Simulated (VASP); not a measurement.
# Ca3AsP (Pm-3m) in VASP: notebook

The runs below take Ca3AsP through single point, relaxation of cell and atoms, with LDA.

Everything below comes from runs of VASP 6.6.1. Logs are shortened: lines on timing, memory, paths and dates and some standing lists are left out, and cuts for length are marked.

### Step 1. The cell of the first run

Symmetry: Pm-3m, No. 221, cubic system. The conventional cell has a = 5.203 Å, b = 5.203 Å, c = 5.203 Å, α = 90.00°, β = 90.00°, γ = 90.00°. Ca (site symmetry 4/mmm) has 2 P at 2.60 Å within 3.4 Å. P (site symmetry m-3m) has 6 Ca at 2.60 Å within 3.4 Å. As (site symmetry m-3m) has 12 Ca at 3.68 Å and 8 P at 4.51 Å within 4.8 Å.

### Step 2. Single point, LDA

Input file INCAR:

```
SYSTEM = Ca3AsP
PREC = Accurate
ENCUT = 500
EDIFF = 1E-6
ISMEAR = 0
SIGMA = 0.01
LREAL = .FALSE.
LASPH = .TRUE.
NELM = 120
ALGO = Normal
ISIF = 2
LWAVE = .FALSE.
LCHARG = .FALSE.
NBANDS = 28
GGA_COMPAT = .FALSE.
```

Input file KPOINTS:

```
Automatic mesh
0
G
  4 4 4
  0 0 0
```

Input file POSCAR:

```
Ca3AsP
1.0
    5.2029159901      0.0000000000      0.0000000000
    0.0000000000      5.2029159901      0.0000000000
    0.0000000000      0.0000000000      5.2029159901
Ca P As
3 1 1
Direct
    0.0000000000      0.5000000000      0.5000000000
    0.5000000000      0.0000000000      0.5000000000
    0.5000000000      0.5000000000      0.0000000000
    0.5000000000      0.5000000000      0.5000000000
    0.0000000000      0.0000000000      0.0000000000
```

Potentials or basis: VASP PAW LDA potentials, release 64 (Ca_sv, P, As).

On the command line:

```bash
$ cat potpaw_LDA.64/Ca_sv/POTCAR potpaw_LDA.64/P/POTCAR potpaw_LDA.64/As/POTCAR > POTCAR
$ mpirun -np 1 vasp_std > vasp.out
```

OUTCAR:

```text
SYSTEM = Ca3AsP
   PREC = Accurate
   ENCUT = 500
   EDIFF = 1E-6
   ISMEAR = 0
   LREAL = .FALSE.
   LASPH = .TRUE.
   NELM = 120
   ISIF = 2

 ion  position               nearest neighbor table
   1  0.000  0.500  0.500-   4 2.60   4 2.60
   2  0.500  0.000  0.500-   4 2.60   4 2.60
   3  0.500  0.500  0.000-   4 2.60   4 2.60
   4  0.500  0.500  0.500-   1 2.60   2 2.60   3 2.60   3 2.60   2 2.60   1 2.60
   5  0.000  0.000  0.000-

  LATTYP: Found a simple cubic cell.
 ALAT       =     5.2029159901

  Lattice vectors:

 A1 = (   5.2029159901,   0.0000000000,   0.0000000000)
 A2 = (   0.0000000000,   5.2029159901,   0.0000000000)
 A3 = (   0.0000000000,   0.0000000000,   5.2029159901)

Analysis of symmetry for initial positions (statically):
=====================================================================
 Subroutine PRICEL returns:
 Original cell was already a primitive cell.

 Routine SETGRP: Setting up the symmetry group for a
 simple cubic supercell.

 Subroutine GETGRP returns: Found 48 space group operations
 (whereof 48 operations were pure point group operations)
 out of a pool of 48 trial point group operations.

The static configuration has the point symmetry O_h .

Analysis of symmetry for dynamics (positions and initial velocities):
=====================================================================
 Subroutine PRICEL returns:
 Original cell was already a primitive cell.

 Routine SETGRP: Setting up the symmetry group for a
 simple cubic supercell.

 Subroutine GETGRP returns: Found 48 space group operations
 (whereof 48 operations were pure point group operations)
 out of a pool of 48 trial point group operations.

The dynamic configuration has the point symmetry O_h .

 Subroutine INISYM returns: Found 48 space group operations
 (whereof 48 operations are pure point group operations),
 and found     1 'primitive' translations

----------------------------------------------------------------------------------------

                                     Primitive cell

  volume of cell :     140.8447

  direct lattice vectors                    reciprocal lattice vectors
     5.202915990  0.000000000  0.000000000     0.192199913  0.000000000  0.000000000
     0.000000000  5.202915990  0.000000000     0.000000000  0.192199913  0.000000000
     0.000000000  0.000000000  5.202915990     0.000000000  0.000000000  0.192199913

  length of vectors
     5.202915990  5.202915990  5.202915990     0.192199913  0.192199913  0.192199913

  position of ions in fractional coordinates (direct lattice)
     0.000000000  0.500000000  0.500000000
     0.500000000  0.000000000  0.500000000
     0.500000000  0.500000000  0.000000000
     0.500000000  0.500000000  0.500000000
     0.000000000  0.000000000  0.000000000

  ion indices of the primitive-cell ions
   primitive index   ion index
                 1           1
                 2           2
                 3           3
                 4           4
                 5           5

----------------------------------------------------------------------------------------

 KPOINTS: Automatic mesh

Automatic generation of k-mesh.
 Grid dimensions read from file:
 generate k-points for:    4    4    4

 Generating k-lattice:

  Cartesian coordinates                     Fractional coordinates (reciprocal lattice)
     0.048049978  0.000000000  0.000000000     0.250000000  0.000000000  0.000000000
     0.000000000  0.048049978  0.000000000     0.000000000  0.250000000  0.000000000
     0.000000000  0.000000000  0.048049978     0.000000000  0.000000000  0.250000000

  Length of vectors
     0.048049978  0.048049978  0.048049978

  Shift w.r.t. Gamma in fractional coordinates (k-lattice)
     0.000000000  0.000000000  0.000000000

 Subroutine IBZKPT returns following result:
 ===========================================

 Found     10 irreducible k-points:

 Following reciprocal coordinates:
            Coordinates               Weight
  0.000000  0.000000  0.000000      1.000000
  0.250000  0.000000  0.000000      6.000000
  0.500000  0.000000  0.000000      3.000000
  0.250000  0.250000  0.000000     12.000000
  0.500000  0.250000  0.000000     12.000000
  0.500000  0.500000  0.000000      3.000000
  0.250000  0.250000  0.250000      8.000000
  0.500000  0.250000  0.250000     12.000000
  0.500000  0.500000  0.250000      6.000000
  0.500000  0.500000  0.500000      1.000000
   k-points           NKPTS =     10   k-points in BZ     NKDIM =     10   number of bands    NBANDS=     28
   number of dos      NEDOS =    301   number of ions     NIONS =      5
   total plane-waves  NPLWV =  64000
   dimension x,y,z NGX =    40 NGY =   40 NGZ =   40
   dimension x,y,z NGXF=    80 NGYF=   80 NGZF=   80
   ions per type =               3   1   1
   NGX,Y,Z   is equivalent  to a cutoff of  12.78, 12.78, 12.78 a.u.
   NGXF,Y,Z  is equivalent  to a cutoff of  25.56, 25.56, 25.56 a.u.
 SYSTEM =  Ca3AsP
   PREC   = accura    normal or accurate (medium, high low for compatibility)
   ISTART =      0    job   : 0-new  1-cont  2-samecut
   ICHARG =      2    charge: 1-file 2-atom 10-const
   ISPIN  =      1    spin polarized calculation?
   LNONCOLLINEAR =      F non collinear calculations
   LSORBIT =      F    spin-orbit coupling
   LASPH  =      T    aspherical Exc in radial PAW
   ENCUT  =  500.0 eV  36.75 Ry    6.06 a.u.   9.49  9.49  9.49*2*pi/ulx,y,z
   NELM   =    120;   NELMIN=  2; NELMDL= -5     # of ELM steps
   EDIFF  = 0.1E-05   stopping-criterion for ELM
   LREAL  =      F    real-space projection
   EDIFFG = 0.1E-04   stopping-criterion for IOM
   NSW    =      0    number of steps for IOM
   IBRION =     -1    ionic relax: 0-MD 1-quasi-New 2-CG
   NFREE  =      0    steps in history (QN), initial steepest desc. (CG)
   ISIF   =      2    stress and relaxation
   ISYM   =      2    0-nonsym 1-usesym 2-fastsym
   POTIM  = 0.5000    time-step for ionic-motion
   TEBEG  =    0.0;   TEEND  =   0.0 temperature during run
   PSTRESS=    0.0 pullay stress
   NELECT =      40.0000    total number of electrons
   NUPDOWN=      -1.0000    fix difference up-down
   EMIN   =  10.00;   EMAX   =-10.00  energy-range for DOS
   EFERMI =   0.00;   METHOD = LEGACY
   ISMEAR =     0;   SIGMA  =   0.01  broadening in eV -4-tet -1-fermi 0-gaus
   EFERMI_NEDOS =   21; number of points for ismear=-14 and -15
   IALGO  =     38    algorithm
   IMIX   =      4    mixing-type and parameters
     AMIX     =   0.40;   BMIX     =  1.00
     AMIX_MAG =   1.60;   BMIX_MAG =  1.00
  volume/ion in A,a.u.               =      28.17       190.09
  Fermi-wavevector in a.u.,A,eV,Ry     =   1.076089  2.033513 15.755092  1.157967
  Thomas-Fermi vector in A             =   2.211963
   LORBIT       =      0    0 simple, 1 ext, 2 COOP (PROOUT), +10 PAW based schemes
   GGA     = CA    functional components
   LHFCALC =     F    Hartree Fock is set to
   AEXX    =    0.0000 exact exchange contribution
   IVDW    =     0    specifies the selected vdW correction
   LEPSILON=     F    determine dielectric tensor
   LRPA    =     F    only Hartree local field effects (RPA)
 non-spin polarized calculation
 Gauss-broadening in eV      SIGMA  =   0.01
  energy-cutoff  :      500.00
  volume of cell :      140.84
 maximum number of plane-waves:      3585
 NGX is ok and might be reduce to    40

 number of electron      40.0000014 magnetization

 Free energy of the ion-electron system (eV)
  ---------------------------------------------------
  ext. energy  EPLUGINS =         0.00000000
  ---------------------------------------------------
  free energy    TOTEN  =       -22.43606107 eV

  energy without entropy =      -22.43606107  energy(sigma->0) =      -22.43606107

 E-fermi :   2.9802     XC(G=0):  -9.0049

 val. band max:        2.9157716453   @ k =   0.0000   0.0000   0.0000
 cond. band min:       3.1187705852   @ k =   0.0000   0.0000   0.0000
 fundamental gap:      0.2029989400
 Fermi energy:         2.9801613830

 k-point     1 :       0.0000    0.0000    0.0000
  band No.  band energies     occupation
      1     -37.5712      2.00000
      2     -37.5330      2.00000
      3     -37.5330      2.00000
      4     -19.0219      2.00000
      5     -19.0219      2.00000
      6     -19.0219      2.00000
[... 20 lines left out ...]
     27       6.4987      0.00000
     28       6.4987      0.00000

 k-point     2 :       0.2500    0.0000    0.0000
  band No.  band energies     occupation
      1     -37.5663      2.00000
      2     -37.5377      2.00000
      3     -37.5329      2.00000
      4     -19.0048      2.00000
      5     -19.0048      2.00000
      6     -18.9978      2.00000
[... 20 lines left out ...]
     27       6.3240      0.00000
     28       6.5227      0.00000

 k-point     3 :       0.5000    0.0000    0.0000
  band No.  band energies     occupation
      1     -37.5584      2.00000
      2     -37.5454      2.00000
      3     -37.5329      2.00000
      4     -18.9820      2.00000
      5     -18.9820      2.00000
      6     -18.9304      2.00000
[... 20 lines left out ...]
     27       6.0131      0.00000
     28       6.4720      0.00000

 k-point     4 :       0.2500    0.2500    0.0000
  band No.  band energies     occupation
      1     -37.5619      2.00000
      2     -37.5392      2.00000
      3     -37.5356      2.00000
      4     -19.0309      2.00000
      5     -18.9865      2.00000
      6     -18.9521      2.00000
[... 20 lines left out ...]
     27       6.4601      0.00000
     28       6.6631      0.00000

 k-point     5 :       0.5000    0.2500    0.0000
  band No.  band energies     occupation
      1     -37.5546      2.00000
      2     -37.5454      2.00000
      3     -37.5365      2.00000
      4     -19.0302      2.00000
      5     -18.9695      2.00000
      6     -18.9600      2.00000
[... 20 lines left out ...]
     27       6.2251      0.00000
     28       6.6337      0.00000

 k-point     6 :       0.5000    0.5000    0.0000
  band No.  band energies     occupation
      1     -37.5456      2.00000
      2     -37.5453      2.00000
      3     -37.5453      2.00000
      4     -19.0627      2.00000
      5     -18.9924      2.00000
      6     -18.9108      2.00000
[... 20 lines left out ...]
     27       6.5087      0.00000
     28       6.5235      0.00000

 k-point     7 :       0.2500    0.2500    0.2500
  band No.  band energies     occupation
      1     -37.5583      2.00000
      2     -37.5391      2.00000
      3     -37.5391      2.00000
      4     -19.0747      2.00000
      5     -18.9576      2.00000
      6     -18.9576      2.00000
[... 20 lines left out ...]
     27       6.3678      0.00000
     28       6.3679      0.00000

 k-point     8 :       0.5000    0.2500    0.2500
  band No.  band energies     occupation
      1     -37.5519      2.00000
      2     -37.5453      2.00000
      3     -37.5391      2.00000
      4     -19.0978      2.00000
      5     -18.9725      2.00000
      6     -18.9629      2.00000
[... 20 lines left out ...]
     27       6.2774      0.00000
     28       6.3908      0.00000

 k-point     9 :       0.5000    0.5000    0.2500
  band No.  band energies     occupation
      1     -37.5454      2.00000
      2     -37.5453      2.00000
      3     -37.5453      2.00000
      4     -19.1393      2.00000
      5     -18.9920      2.00000
      6     -18.9672      2.00000
[... 20 lines left out ...]
     27       6.0619      0.00000
     28       6.7811      0.00000

 k-point    10 :       0.5000    0.5000    0.5000
  band No.  band energies     occupation
      1     -37.5453      2.00000
      2     -37.5453      2.00000
      3     -37.5453      2.00000
      4     -19.1904      2.00000
      5     -18.9915      2.00000
      6     -18.9915      2.00000
[... 20 lines left out ...]
     27       5.8259      0.00000
     28       7.0930      0.00000

------------------------ aborting loop because EDIFF is reached ----------------------------------------

  FORCE on cell =-STRESS in cart. coord.  units (eV):
  Direction    XX          YY          ZZ          XY          YZ          ZX
  --------------------------------------------------------------------------------------
  -------------------------------------------------------------------------------------
  Total        0.1649028      0.1649028      0.1649028      0.0000000      0.0000000     -0.0000000
  in kB        1.8758500      1.8758500      1.8758500      0.0000000      0.0000000     -0.0000000
  external PRESSURE =       1.8758500 kB  Pullay stress =       0.0000000 kB

 VOLUME and BASIS-vectors are now :
 -----------------------------------------------------------------------------
  energy-cutoff  :      500.00
  volume of cell :      140.84
      direct lattice vectors                 reciprocal lattice vectors
     5.202915990  0.000000000  0.000000000     0.192199913  0.000000000  0.000000000
     0.000000000  5.202915990  0.000000000     0.000000000  0.192199913  0.000000000
     0.000000000  0.000000000  5.202915990     0.000000000  0.000000000  0.192199913

 POSITION                                       TOTAL-FORCE (eV/Angst)
 -----------------------------------------------------------------------------------
      0.00000      2.60146      2.60146         0.000000      0.000000      0.000000
      2.60146      0.00000      2.60146         0.000000      0.000000      0.000000
      2.60146      2.60146      0.00000         0.000000      0.000000      0.000000
      2.60146      2.60146      2.60146         0.000000      0.000000      0.000000
      0.00000      0.00000      0.00000         0.000000      0.000000      0.000000
 -----------------------------------------------------------------------------------
    total drift:                               -0.000000     -0.000000     -0.000000

  FREE ENERGIE OF THE ION-ELECTRON SYSTEM (eV)
  ---------------------------------------------------
  free  energy   TOTEN  =       -22.4360610687 eV

  energy  without entropy=      -22.4360610687  energy(sigma->0) =      -22.43606107
```

It took 67 s on 1 thread of Intel Xeon (Emerald Rapids), shared host; peak memory 0.21 GiB.

What came out:

```
Free energy            : -22.4361 eV
Pressure               : 0.2 GPa
Band gap on the k mesh : 0.20 eV
```

Levels at points of the mesh, in eV from the valence-band top:
| k point | band 18 | band 19 | band 20 | band 21 | band 22 | band 23 |
| --- | --- | --- | --- | --- | --- | --- |
| (0.00, 0.00, 0.00) | 0.00 | 0.00 | 0.00 | 0.20 | 0.73 | 0.73 |
| (0.50, 0.00, 0.00) | -1.67 | -0.98 | -0.98 | 1.16 | 1.49 | 1.68 |
| (0.50, 0.50, 0.00) | -1.29 | -1.29 | -0.95 | 1.78 | 1.78 | 2.01 |
| (0.50, 0.50, 0.50) | -1.54 | -1.54 | -1.54 | 2.11 | 2.11 | 2.11 |

Caveat: semilocal functionals underestimate gaps, and a narrow one can read as zero.

### Step 3. Relaxation of cell and atoms, LDA

This run uses another cell than the first one, of 30.35 Å³/atom.

Input file INCAR:

```
SYSTEM = Ca3AsP
PREC     = Accurate       ! precision mode
ENCUT    = 500            ! plane-wave cutoff, eV
EDIFF    = 1E-7           ! SCF threshold, eV
ISMEAR   = 0              ! smearing method
SIGMA    = 0.01           ! smearing width, eV
LREAL    = .False.        ! projectors in reciprocal space
LASPH    = .True.         ! aspherical terms in the spheres
NELM     = 120            ! most SCF steps
ALGO     = Normal         ! electronic algorithm
ISIF     = 3              ! what is computed and relaxed
LWAVE    = .False.        ! write WAVECAR
LCHARG   = .False.        ! write CHGCAR
GGA      = CA             ! functional
IBRION   = 2              ! ionic algorithm
NSW      = 80             ! ionic steps
EDIFFG   = -0.01          ! ionic threshold
GGA_COMPAT= .False.      
NELMIN   = 4
```

Input file KPOINTS:

```
Automatic mesh
0
Gamma
  4 4 4
  0 0 0
```

POSCAR, as its differences from that of step 2:

```diff
@@ -2,5 +2,5 @@
 1.0
-    5.2029159901      0.0000000000      0.0000000000
-    0.0000000000      5.2029159901      0.0000000000
-    0.0000000000      0.0000000000      5.2029159901
+    5.3338990000      0.0000000000      0.0000000000
+    0.0000000000      5.3338990000      0.0000000000
+    0.0000000000      0.0000000000      5.3338990000
 Ca P As
```

Potentials or basis: VASP PAW LDA potentials, release 64 (Ca_sv, P, As).

On the command line:

```bash
$ cat potpaw_LDA.64/Ca_sv/POTCAR potpaw_LDA.64/P/POTCAR potpaw_LDA.64/As/POTCAR > POTCAR
$ mpirun -np 1 vasp_std > vasp.out
```

It took 96 s on 1 thread of Intel Xeon 8481C, shared host; peak memory 0.22 GiB.

It converged, with:

| Property | Result |
| --- | --- |
| Free energy | -22.4387 eV |
| Relaxed volume | 28.28 Å³/atom |
| Relaxed cell | a = 5.210 Å, b = 5.210 Å, c = 5.210 Å, α = 90.00°, β = 90.00°, γ = 90.00° |
| Space group after relaxing (to 0.1 Å) | Pm-3m (No. 221) |
| Energy gained by relaxing | 18.8 meV/atom |
| Ionic steps | 3 |
| Pressure after relaxing | 0.0 GPa |
| Band gap on the k mesh | 0.19 eV |

The path:
```
step  energy change (eV)  largest force (eV/Å)  pressure (GPa)  volume (Å³)
   1              0.0000                0.0000           -2.76       151.75
   2             -0.0934                0.0000            0.27       140.57
   3             -0.0941                0.0000            0.00       141.41
```

Final structure:
```yaml
crystal:
  lattice:
    - [5.20984, 0.00000, 0.00000]
    - [0.00000, 5.20984, 0.00000]
    - [0.00000, 0.00000, 5.20984]
  atoms:
    - { symbol: Ca, position: [0.00000, 0.50000, 0.50000] }
    - { symbol: Ca, position: [0.50000, 0.00000, 0.50000] }
    - { symbol: Ca, position: [0.50000, 0.50000, 0.00000] }
    - { symbol: P, position: [0.50000, 0.50000, 0.50000] }
    - { symbol: As, position: [0.00000, 0.00000, 0.00000] }
```

Levels at points of the mesh, in eV from the valence-band top:
| k point | band 16 | band 17 | band 18 | band 19 | band 20 | band 21 | band 22 | band 23 | band 24 |
| --- | --- | --- | --- | --- | --- | --- | --- | --- | --- |
| (0.00, 0.00, 0.00) | -1.71 | -1.71 | 0.00 | 0.00 | 0.00 | 0.19 | 0.73 | 0.73 | 0.87 |
| (0.50, 0.00, 0.00) | -2.27 | -1.67 | -1.67 | -0.97 | -0.97 | 1.16 | 1.49 | 1.68 | 2.58 |
| (0.50, 0.50, 0.00) | -3.47 | -1.91 | -1.28 | -1.28 | -0.94 | 1.78 | 1.78 | 2.00 | 2.13 |
| (0.50, 0.50, 0.50) | -3.36 | -3.36 | -1.53 | -1.53 | -1.53 | 2.11 | 2.11 | 2.11 | 2.44 |

Caveat: semilocal functionals underestimate gaps, and a narrow one can read as zero.
